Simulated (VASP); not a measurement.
# Bi (C2/m) in VASP: notebook

Runs on Bi. Level: PBE. Tasks: single point.

Program: VASP 6.6.1. These are calculated values, not measurements. Logs are shortened: lines on timing, memory, paths and dates and some standing lists are left out, and cuts for length are marked.

**1. The cell of the first run**

Symmetry: C2/m, No. 12, monoclinic system. Conventional cell: a = 7.874 Å, b = 4.091 Å, c = 4.746 Å, α = 90.00°, β = 123.58°, γ = 90.00°. Within 3.8 Å of Bi (site symmetry m) lie 6 Bi at 2.91 to 3.53 Å.

**2. Single point, PBE (strain -0.1000 x Voigt [1, 0, 0, 0, 0, 0])**

Contents of INCAR:

```
SYSTEM = Bi
PREC = Accurate
ENCUT = 520
EDIFF = 1E-6
ISMEAR = 0
SIGMA = 0.15
LREAL = .False.
LASPH = .True.
NELM = 60
ALGO = Fast
ISIF = 2
LWAVE = .False.
LCHARG = .True.
GGA = PE
LELF = .True.
LVHAR = .True.
NBANDS = 22
```

Contents of KPOINTS:

```
Automatic mesh
0
Gamma
  12 12 12
  0 0 0
```

Contents of POSCAR:

```
Bi
1.0
    2.0456997105      1.3123169762      3.9540000000
   -2.0456997105      1.3123169762      3.9540000000
    0.0000000000     -2.6246339523      3.9540000000
Bi
2
Direct
    0.2338900000      0.2338900000      0.2338900000
    0.7661100000      0.7661100000      0.7661100000
```

Potentials or basis: VASP PAW PBE potentials, release 64 (Bi_d).

The run is started by

```console
$ cat potpaw_PBE.64/Bi_d/POTCAR > POTCAR
$ mpirun -np 1 vasp_std > vasp.out
```

OUTCAR:

```text
SYSTEM = Bi
   PREC = Accurate
   ENCUT = 520
   EDIFF = 1E-6
   ISMEAR = 0
   LREAL = .False.
   LASPH = .True.
   NELM = 60
   ISIF = 2
   GGA = PE

 ion  position               nearest neighbor table
   1  0.234  0.234  0.234-   2 2.91   2 2.91   2 3.07   2 3.39   2 3.39   2 3.53
   2  0.766  0.766  0.766-   1 2.91   1 2.91   1 3.07   1 3.39   1 3.39   1 3.53

  LATTYP: Found a base centered monoclinic cell.
 ALAT       =     7.8739018570
 B/A-ratio  =     0.5196152423
 C/A-ratio  =     0.6027280173
 COS(beta)  =    -0.5530410463

  Lattice vectors:

 A1 = (   2.0456997105,   3.9369509285,   0.0000000000)
 A2 = (  -2.0456997105,   3.9369509285,   0.0000000000)
 A3 = (   0.0000000000,  -2.6246339523,   3.9540000000)

Analysis of symmetry for initial positions (statically):
=====================================================================
 Subroutine PRICEL returns:
 Original cell was already a primitive cell.

 Routine SETGRP: Setting up the symmetry group for a
 base centered monoclinic supercell.

 Subroutine GETGRP returns: Found  4 space group operations
 (whereof  4 operations were pure point group operations)
 out of a pool of  4 trial point group operations.

The static configuration has the point symmetry C_2h.

Analysis of symmetry for dynamics (positions and initial velocities):
=====================================================================
 Subroutine PRICEL returns:
 Original cell was already a primitive cell.

 Routine SETGRP: Setting up the symmetry group for a
 base centered monoclinic supercell.

 Subroutine GETGRP returns: Found  4 space group operations
 (whereof  4 operations were pure point group operations)
 out of a pool of  4 trial point group operations.

The dynamic configuration has the point symmetry C_2h.

 Subroutine INISYM returns: Found  4 space group operations
 (whereof  4 operations are pure point group operations),
 and found     1 'primitive' translations

----------------------------------------------------------------------------------------

                                     Primitive cell

  volume of cell :      63.6896

  direct lattice vectors                    reciprocal lattice vectors
     2.045699711  1.312316976  3.954000000     0.244415149  0.127001837  0.084302816
    -2.045699711  1.312316976  3.954000000    -0.244415149  0.127001837  0.084302816
     0.000000000 -2.624633952  3.954000000     0.000000000 -0.254003674  0.084302816

  length of vectors
     4.641247586  4.641247586  4.745821255     0.288054155  0.288054155  0.267628158

  position of ions in fractional coordinates (direct lattice)
     0.233890000  0.233890000  0.233890000
     0.766110000  0.766110000  0.766110000

  ion indices of the primitive-cell ions
   primitive index   ion index
                 1           1
                 2           2

----------------------------------------------------------------------------------------

 KPOINTS: Automatic mesh

Automatic generation of k-mesh.
 Grid dimensions read from file:
 generate k-points for:   12   12   12

 Generating k-lattice:

  Cartesian coordinates                     Fractional coordinates (reciprocal lattice)
     0.020367929  0.010583486  0.007025235     0.083333333  0.000000000 -0.000000000
    -0.020367929  0.010583486  0.007025235     0.000000000  0.083333333 -0.000000000
     0.000000000 -0.021166973  0.007025235     0.000000000  0.000000000  0.083333333

  Length of vectors
     0.024004513  0.024004513  0.022302347

  Shift w.r.t. Gamma in fractional coordinates (k-lattice)
     0.000000000  0.000000000  0.000000000

 Subroutine IBZKPT returns following result:
 ===========================================

 Found    476 irreducible k-points:

 Following reciprocal coordinates:
            Coordinates               Weight
  0.000000  0.000000  0.000000      1.000000
  0.083333  0.000000  0.000000      4.000000
  0.166667  0.000000  0.000000      4.000000
  0.250000  0.000000  0.000000      4.000000
  0.333333  0.000000  0.000000      4.000000
  0.416667  0.000000 -0.000000      4.000000
[... 16 lines left out ...]
  0.500000  0.166667  0.000000      4.000000
 -0.416667  0.166667  0.000000      4.000000
 [... further k-points ...]
   k-points           NKPTS =    476   k-points in BZ     NKDIM =    476   number of bands    NBANDS=     22
   number of dos      NEDOS =    301   number of ions     NIONS =      2
   total plane-waves  NPLWV =  46656
   dimension x,y,z NGX =    36 NGY =   36 NGZ =   36
   dimension x,y,z NGXF=    72 NGYF=   72 NGZF=   72
   ions per type =               2
   NGX,Y,Z   is equivalent  to a cutoff of  12.89, 12.89, 12.61 a.u.
   NGXF,Y,Z  is equivalent  to a cutoff of  25.79, 25.79, 25.22 a.u.
 SYSTEM =  Bi
   PREC   = accura    normal or accurate (medium, high low for compatibility)
   ISTART =      0    job   : 0-new  1-cont  2-samecut
   ICHARG =      2    charge: 1-file 2-atom 10-const
   ISPIN  =      1    spin polarized calculation?
   LNONCOLLINEAR =      F non collinear calculations
   LSORBIT =      F    spin-orbit coupling
   LASPH  =      T    aspherical Exc in radial PAW
   ENCUT  =  520.0 eV  38.22 Ry    6.18 a.u.   8.63  8.63  8.82*2*pi/ulx,y,z
   NELM   =     60;   NELMIN=  2; NELMDL= -5     # of ELM steps
   EDIFF  = 0.1E-05   stopping-criterion for ELM
   LREAL  =      F    real-space projection
   EDIFFG = 0.1E-04   stopping-criterion for IOM
   NSW    =      0    number of steps for IOM
   IBRION =     -1    ionic relax: 0-MD 1-quasi-New 2-CG
   NFREE  =      0    steps in history (QN), initial steepest desc. (CG)
   ISIF   =      2    stress and relaxation
   ISYM   =      2    0-nonsym 1-usesym 2-fastsym
   POTIM  = 0.5000    time-step for ionic-motion
   TEBEG  =    0.0;   TEEND  =   0.0 temperature during run
   PSTRESS=    0.0 pullay stress
   NELECT =      30.0000    total number of electrons
   NUPDOWN=      -1.0000    fix difference up-down
   EMIN   =  10.00;   EMAX   =-10.00  energy-range for DOS
   EFERMI =   0.00;   METHOD = LEGACY
   ISMEAR =     0;   SIGMA  =   0.15  broadening in eV -4-tet -1-fermi 0-gaus
   EFERMI_NEDOS =   21; number of points for ismear=-14 and -15
   IALGO  =     68    algorithm
   IMIX   =      4    mixing-type and parameters
     AMIX     =   0.40;   BMIX     =  1.00
     AMIX_MAG =   1.60;   BMIX_MAG =  1.00
  volume/ion in A,a.u.               =      31.84       214.90
  Fermi-wavevector in a.u.,A,eV,Ry     =   1.273774  2.407084 22.075458  1.622500
  Thomas-Fermi vector in A             =   2.406579
   LORBIT       =      0    0 simple, 1 ext, 2 COOP (PROOUT), +10 PAW based schemes
   GGA     = PE    functional components
   LHFCALC =     F    Hartree Fock is set to
   AEXX    =    0.0000 exact exchange contribution
   IVDW    =     0    specifies the selected vdW correction
   LEPSILON=     F    determine dielectric tensor
   LRPA    =     F    only Hartree local field effects (RPA)
 non-spin polarized calculation
 RMM-DIIS sequential band-by-band and
 Gauss-broadening in eV      SIGMA  =   0.15
  energy-cutoff  :      520.00
  volume of cell :       63.69
 maximum number of plane-waves:      1743
   NGX = 17   NGY = 17   NGZ = 17

 number of electron      30.0000003 magnetization

 Free energy of the ion-electron system (eV)
  ---------------------------------------------------
  ext. energy  EPLUGINS =         0.00000000
  ---------------------------------------------------
  free energy    TOTEN  =        -7.43708437 eV

  energy without entropy =       -7.43095660  energy(sigma->0) =       -7.43402049

 E-fermi :   7.7011     XC(G=0):  -9.9951

 val. band max:        7.6937389783   @ k =  -0.2500  -0.3333   0.4167
 cond. band min:       7.7190249507   @ k =  -0.4167   0.0833   0.0000
 fundamental gap:      0.0252859724
 Fermi energy:         7.7010623283

 k-point     1 :       0.0000    0.0000    0.0000
  band No.  band energies     occupation
      1     -15.6372      2.00000
      2     -15.5485      2.00000
      3     -15.4144      2.00000
      4     -15.3706      2.00000
      5     -15.3554      2.00000
      6     -15.1268      2.00000
[... 14 lines left out ...]
     21      13.8515      0.00000
     22      13.9269      0.00000

 k-point     2 :       0.0833    0.0000    0.0000
  band No.  band energies     occupation
      1     -15.6281      2.00000
      2     -15.5419      2.00000
      3     -15.4077      2.00000
      4     -15.3668      2.00000
      5     -15.3529      2.00000
      6     -15.1302      2.00000
[... 14 lines left out ...]
     21      13.6953      0.00000
     22      14.4493      0.00000

 k-point     3 :       0.1667    0.0000    0.0000
  band No.  band energies     occupation
      1     -15.6017      2.00000
      2     -15.5231      2.00000
      3     -15.3884      2.00000
      4     -15.3576      2.00000
      5     -15.3434      2.00000
      6     -15.1422      2.00000
[... 14 lines left out ...]
     21      14.0826      0.00000
     22      15.6344      0.00000

 k-point     4 :       0.2500    0.0000    0.0000
  band No.  band energies     occupation
      1     -15.5604      2.00000
      2     -15.4941      2.00000
      3     -15.3607      2.00000
      4     -15.3464      2.00000
      5     -15.3245      2.00000
      6     -15.1633      2.00000
[... 14 lines left out ...]
     21      15.0104      0.00000
     22      17.0010      0.00000

 k-point     5 :       0.3333    0.0000    0.0000
  band No.  band energies     occupation
      1     -15.5102      2.00000
      2     -15.4578      2.00000
      3     -15.3440      2.00000
      4     -15.3179      2.00000
      5     -15.3009      2.00000
      6     -15.1907      2.00000
[... 417 lines left out ...]
 k-point    22 :       0.4167    0.1667   -0.0000
  band No.  band energies     occupation
      1     -15.5593      2.00000
      2     -15.3981      2.00000
      3     -15.3627      2.00000
      4     -15.3202      2.00000
      5     -15.2710      2.00000
      6     -15.2198      2.00000
[... 14 lines left out ...]
     21      16.2049      0.00000
     22      17.1613      0.00000

 k-point    23 :       0.5000    0.1667    0.0000
  band No.  band energies     occupation
      1     -15.5168      2.00000
      2     -15.3662      2.00000
      3     -15.3259      2.00000
      4     -15.3174      2.00000
      5     -15.2753      2.00000
      6     -15.2253      2.00000
[... 14 lines left out ...]
     21      16.3212      0.00000
     22      16.7512      0.00000

 k-point    24 :      -0.4167    0.1667    0.0000
  band No.  band energies     occupation
      1     -15.4858      2.00000
      2     -15.3500      2.00000
      3     -15.3181      2.00000
      4     -15.3097      2.00000
      5     -15.2760      2.00000
      6     -15.2245      2.00000
[... 14 lines left out ...]
     21      16.6502      0.00000
     22      17.3598      0.00000

 [... further k-points ...]

------------------------ aborting loop because EDIFF is reached ----------------------------------------

  FORCE on cell =-STRESS in cart. coord.  units (eV):
  Direction    XX          YY          ZZ          XY          YZ          ZX
  --------------------------------------------------------------------------------------
  -------------------------------------------------------------------------------------
  Total        5.4315244      2.4084993      3.0723041      0.0000000     -1.5334590      0.0000000
  in kB      136.6355704     60.5882717     77.2869619      0.0000000    -38.5757337      0.0000000
  external PRESSURE =      91.5036013 kB  Pullay stress =       0.0000000 kB

 VOLUME and BASIS-vectors are now :
 -----------------------------------------------------------------------------
  energy-cutoff  :      520.00
  volume of cell :       63.69
      direct lattice vectors                 reciprocal lattice vectors
     2.045699711  1.312316976  3.954000000     0.244415149  0.127001837  0.084302816
    -2.045699711  1.312316976  3.954000000    -0.244415149  0.127001837  0.084302816
     0.000000000 -2.624633952  3.954000000     0.000000000 -0.254003674  0.084302816

 POSITION                                       TOTAL-FORCE (eV/Angst)
 -----------------------------------------------------------------------------------
      0.00000      0.00000      2.77440         0.000000     -0.470478      0.786516
      0.00000      0.00000      9.08760         0.000000      0.470478     -0.786516
 -----------------------------------------------------------------------------------
    total drift:                                0.000000     -0.000000      0.000000

  FREE ENERGIE OF THE ION-ELECTRON SYSTEM (eV)
  ---------------------------------------------------
  free  energy   TOTEN  =        -7.4370843740 eV

  energy  without entropy=       -7.4309565971  energy(sigma->0) =       -7.43402049
```

Run time: 9.9 min. Hardware: 1 thread of Intel Xeon Platinum 8488C (Sapphire Rapids), shared host; peak memory 0.6 GiB.

What came out:

| Item | Value |
| --- | --- |
| Free energy | -7.4371 eV |
| Pressure | 9.2 GPa |
| Largest force | 0.916 eV/Å |
| Band gap on the k mesh | zero (bands 15 and 16 overlap by 1.07 eV) |

Forces in eV/Å, atoms in the order of the input:
```
Bi   0.000 -0.470  0.787
Bi   0.000  0.470 -0.787
```

Stress tensor (GPa, compression positive):
```
13.66  0.00  0.00
 0.00  6.06 -3.86
 0.00 -3.86  7.73
```

Caveat: the cell differs from its parent crystal (strain -0.1000 x Voigt [1, 0, 0, 0, 0, 0]); the stress differs along the axes, from 6 to 14 GPa; spin-orbit coupling is left out, which moves the levels of the heavy elements.

**3. Single point, PBE (strain -0.0750 x Voigt [1, 0, 0, 0, 0, 0])**

Contents of INCAR:

```
SYSTEM = Bi
  ALGO = Fast
  EDIFF = 1E-6
  ENCUT = 520
  GGA = PE
  ISIF = 2
  ISMEAR = 0
  LASPH = .True.
  LCHARG = .False.
  LREAL = .False.
  LWAVE = .False.
  NBANDS = 22
  NELM = 100
  PREC = Accurate
  SIGMA = 0.15
```

Contents of KPOINTS:

```
k-points
0
Gamma
  12 12 12
  0 0 0
```

Contents of POSCAR:

```
Bi
1.0
    2.1025247025      1.3123169762      3.9540000000
   -2.1025247025      1.3123169762      3.9540000000
    0.0000000000     -2.6246339523      3.9540000000
Bi
2
Direct
    0.2338900000      0.2338900000      0.2338900000
    0.7661100000      0.7661100000      0.7661100000
```

Potentials or basis: VASP PAW PBE potentials, release 64 (Bi_d).

The run is started by

```console
$ cat potpaw_PBE.64/Bi_d/POTCAR > POTCAR
$ mpirun -np 1 vasp_std > vasp.out
```

Wall time 9.3 min (1 thread of Intel Xeon Platinum 8488C (Sapphire Rapids), shared host); peak memory 0.61 GiB.

Results (log left out):

```yaml
Free_energy: -7.5692 eV
Pressure: 6.9 GPa
Largest_force: 0.674 eV/Å
Band_gap_on_the_k_mesh: zero (bands 15 and 16 overlap by 0.77 eV)
```

Forces on the atoms (eV/Å):
```
Bi   0.000 -0.319  0.594
Bi   0.000  0.319 -0.594
```

Stress tensor (GPa, compression positive):
```
10.16  0.00  0.00
 0.00  4.64 -2.63
 0.00 -2.63  5.83
```

Levels at points of the mesh, in eV from the Fermi level:
```csv
k point,band 11,band 12,band 13,band 14,band 15,band 16,band 17,band 18,band 19,band 20
"(0.00, 0.00, 0.00)",-13.76,-7.33,-2.23,-1.27,-1.12,2.06,3.09,3.28,5.23,5.79
"(0.50, 0.00, 0.00)",-11.47,-10.85,-1.78,-1.61,-0.56,-0.54,0.23,0.78,7.18,8.21
"(0.50, 0.50, 0.00)",-11.97,-9.36,-5.21,-3.75,-2.74,2.33,5.24,5.99,6.79,10.00
"(0.00, 0.00, 0.50)",-11.82,-10.84,-1.87,-1.02,-0.18,0.11,0.33,1.38,6.98,7.97
"(0.50, 0.00, 0.50)",-11.50,-9.74,-5.26,-3.63,-3.18,2.03,4.84,5.60,7.15,9.33
"(0.50, 0.50, 0.50)",-12.49,-10.27,-0.95,-0.88,-0.44,0.63,0.98,1.02,6.81,8.58
```

Caveat: the cell differs from its parent crystal (strain -0.0750 x Voigt [1, 0, 0, 0, 0, 0]); the stress differs along the axes, from 5 to 10 GPa; spin-orbit coupling is left out, which moves the levels of the heavy elements.

The gap in the log of VASP goes by the Fermi energy; the results here count the filled bands.